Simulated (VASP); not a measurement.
Runs of VASP 6.6.1 on KI. The structure is that of space group Fm-3m (No. 225), or close to it. The cells are those of the table. 

```tsv
task	level	potentials or basis	cell	cutoff (eV)	gap on the mesh (eV)	pressure (GPa)
single point	LDA	VASP PAW LDA potentials, release 64 (K_sv, I)	a = 4.984 Å, angles 60.0°, 2 atoms	500	3.63	(a)
electric field gradients	LDA	VASP PAW LDA potentials, release 64 (K_sv, I)	a = 5.050 Å, angles 60.0°, 2 atoms	400	3.54	-1.5
single point	r2SCAN	VASP PAW PBE potentials, release 64 (K_sv, I)	a = 4.984 Å, angles 60.0°, 2 atoms	550	4.63	0.2
single point	LDA	VASP PAW LDA potentials, release 64 (K_sv, I)	a = 5.050 Å, angles 60.0°, 2 atoms	500	3.54	(b)
```

Alike in all rows: no spin polarisation; k mesh 8 × 8 × 8; smearing fermi-dirac 0.01 eV.

**Question.** Estimate the missing entries.

**Answer.** (a) -1.2; (b) -1.6.

Caveats: spin-orbit coupling is left out, which moves the levels of the heavy elements; the PAW data sets were made with another functional, which shifts forces and pressure a little (at least some runs).

A k mesh can miss the band edges, and the runs leave out spin-orbit coupling on I.

Cost: 4 timed runs behind this (inputs of 2 atoms) took 25 s to 3.4 min of wall time each, on one MPI rank of AMD EPYC 7R43 (Zen 3). Among them: LDA single point (2 runs), 25 to 30 s each; r2SCAN single point, 3.4 min. Launch command: `mpirun -np 1 vasp_std > vasp.out`. This isn't a like-for-like benchmark. The hosts were shared with other jobs.
